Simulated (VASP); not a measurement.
# BC (C2/m) in VASP: further runs, part 2 of 2

VASP 6.6.1.

## 3. Single point, PBE+D3(BJ)

This run uses another cell than the first one, of 7.55 Å³/atom.

INCAR

```
ALGO = Normal
EDIFF = 1E-6
ENCUT = 600
GGA = PE
GGA_COMPAT = F
ISIF = 2
ISMEAR = 0
IVDW = 12
LASPH = T
LCHARG = F
LREAL = F
LWAVE = F
NBANDS = 15
NELM = 120
PREC = Accurate
SIGMA = 0.1
```

KPOINTS

```
k-points
0
Gamma
  8 8 4
```

POSCAR

```
BC
1.0
    2.3666127290     -1.3792199157     -0.1393829989
    2.3666127290      1.3792199157     -0.1393829989
   -1.3009258265      0.0000000000      4.7021256693
B C
2 2
Direct
    0.6893187106      0.6893187106      0.8131407395
    0.3106812894      0.3106812894      0.1868592605
    0.3627369628      0.3627369628      0.8252985436
    0.6372630372      0.6372630372      0.1747014564
```

Potentials or basis: VASP PAW PBE potentials, release 64 (B, C).

Command:

```sh
$ cat potpaw_PBE.64/B/POTCAR potpaw_PBE.64/C/POTCAR > POTCAR
$ mpirun -np 1 vasp_std > vasp.out
```

OUTCAR:

```text
EDIFF = 1E-6
   ENCUT = 600
   GGA = PE
   ISIF = 2
   ISMEAR = 0
   IVDW = 12
   LASPH = T
   LREAL = F
   NELM = 120
   PREC = Accurate
 IVDW          = 12

 ion  position               nearest neighbor table
   1  0.689  0.689  0.813-   3 1.57   3 1.60   3 1.60   4 1.86
   2  0.311  0.311  0.187-   4 1.57   4 1.60   4 1.60   3 1.86
   3  0.363  0.363  0.825-   1 1.57   1 1.60   1 1.60   4 1.78   2 1.86
   4  0.637  0.637  0.175-   2 1.57   2 1.60   2 1.60   3 1.78   1 1.86

  LATTYP: Found a base centered monoclinic cell.
 ALAT       =     4.7414273924
 B/A-ratio  =     0.5817741374
 C/A-ratio  =     1.0289664481
 COS(beta)  =    -0.3228540855

  Lattice vectors:

 A1 = (   2.3666127290,  -1.3792199157,  -0.1393829989)
 A2 = (   2.3666127290,   1.3792199157,  -0.1393829989)
 A3 = (  -1.3009258265,   0.0000000000,   4.7021256693)

Analysis of symmetry for initial positions (statically):
=====================================================================
 Subroutine PRICEL returns:
 Original cell was already a primitive cell.

 Routine SETGRP: Setting up the symmetry group for a
 base centered monoclinic supercell.

 Subroutine GETGRP returns: Found  4 space group operations
 (whereof  4 operations were pure point group operations)
 out of a pool of  4 trial point group operations.

The static configuration has the point symmetry C_2h.

Analysis of symmetry for dynamics (positions and initial velocities):
=====================================================================
 Subroutine PRICEL returns:
 Original cell was already a primitive cell.

 Routine SETGRP: Setting up the symmetry group for a
 base centered monoclinic supercell.

 Subroutine GETGRP returns: Found  4 space group operations
 (whereof  4 operations were pure point group operations)
 out of a pool of  4 trial point group operations.

The dynamic configuration has the point symmetry C_2h.

 Subroutine INISYM returns: Found  4 space group operations
 (whereof  4 operations are pure point group operations),
 and found     1 'primitive' translations
[... 132 lines left out ...]
  energy-cutoff  :      600.00
  volume of cell :       30.20
 maximum number of plane-waves:      1035
 NGX is ok and might be reduce to    24
   NGX = 11   NGY = 11   NGZ = 19

 number of electron      13.9999999 magnetization

 Free energy of the ion-electron system (eV)
  ---------------------------------------------------
  ext. energy  EPLUGINS =         0.00000000
  ---------------------------------------------------
  free energy    TOTEN  =       -30.67447463 eV

  energy without entropy =      -30.67367777  energy(sigma->0) =      -30.67407620

 E-fermi :   5.2866     XC(G=0): -11.3084

 val. band max:        5.2503917505   @ k =   0.1250   0.1250   0.2500
 cond. band min:       5.4495958179   @ k =   0.5000   0.5000   0.0000
 fundamental gap:      0.1992040674
 Fermi energy:         5.2865913517

 k-point     1 :       0.0000    0.0000    0.0000
  band No.  band energies     occupation
      1     -12.6832      2.00000
      2      -6.0138      2.00000
      3      -2.0927      2.00000
      4       3.3538      2.00000
      5       3.9600      2.00000
      6       4.2390      2.00000
      7       4.8896      2.00000
      8      11.1849      0.00000
      9      13.6457      0.00000
     10      13.6600      0.00000
     11      13.6628      0.00000
     12      14.5974      0.00000
     13      14.8479      0.00000
     14      16.5167      0.00000
[... 401 lines left out ...]
      2      -5.8488      2.00000
      3      -1.2737      2.00000
      4       0.8245      2.00000
      5       2.4680      2.00000
      6       2.5681      2.00000
      7       3.1264      2.00000
      8       9.0424      0.00000
      9      11.4279      0.00000
     10      13.5948      0.00000
     11      13.9526      0.00000
     12      16.3216      0.00000
     13      17.1320      0.00000
     14      17.5503      0.00000
     15      19.5544      0.00000

 [... further k-points ...]

------------------------ aborting loop because EDIFF is reached ----------------------------------------

 Edisp (eV)   -0.66986

 E8    (eV) :    -0.2083

  FORCE on cell =-STRESS in cart. coord.  units (eV):
  Direction    XX          YY          ZZ          XY          YZ          ZX
  --------------------------------------------------------------------------------------
  -------------------------------------------------------------------------------------
  Total      -0.00119     0.00219    -0.03915     0.00000     0.00000    -0.01624
  in kB      -0.06339     0.11598    -2.07711     0.00000     0.00000    -0.86150
  external pressure =       -0.67 kB  Pullay stress =        0.00 kB

 VOLUME and BASIS-vectors are now :
 -----------------------------------------------------------------------------
  energy-cutoff  :      600.00
  volume of cell :       30.20
      direct lattice vectors                 reciprocal lattice vectors
     2.366612729 -1.379219916 -0.139382999     0.214772022 -0.362523767  0.059420460
     2.366612729  1.379219916 -0.139382999     0.214772022  0.362523767  0.059420460
    -1.300925827  0.000000000  4.702125669     0.012732781  0.000000000  0.216192521

 POSITION                                       TOTAL-FORCE (eV/Angst)
 -----------------------------------------------------------------------------------
      2.20487      0.00000      3.63133         0.008657      0.000000      0.003112
      1.22743      0.00000      0.79203        -0.008657      0.000000     -0.003112
      0.64326      0.00000      3.77954        -0.009385      0.000000      0.009293
      2.78904      0.00000      0.64382         0.009385      0.000000     -0.009293
 -----------------------------------------------------------------------------------
    total drift:                                0.000000     -0.000000      0.000000

  FREE ENERGIE OF THE ION-ELECTRON SYSTEM (eV)
  ---------------------------------------------------
  free  energy   TOTEN  =       -31.3443357645 eV

  energy  without entropy=      -31.3435388970  energy(sigma->0) =      -31.34393733
```

Wall time 34 s (1 thread of Intel Xeon 8481C, shared host); peak memory 0.19 GiB.

Results:

```
Free energy                : -31.3443 eV
Pressure                   : -0.1 GPa
Largest force              : 0.013 eV/Å
Band gap on the k mesh     : zero (bands 7 and 8 overlap by 0.56 eV)
Dispersion energy per atom : -0.167 eV
```

Forces on the atoms (eV/Å):
```
B    0.009  0.000  0.003
B   -0.009  0.000 -0.003
C   -0.009  0.000  0.009
C    0.009  0.000 -0.009
```

Stress tensor (GPa, compression positive):
```
-0.01  0.00 -0.09
 0.00  0.01  0.00
-0.09  0.00 -0.21
```

The gap in the log of VASP goes by the Fermi energy; the results here count the filled bands.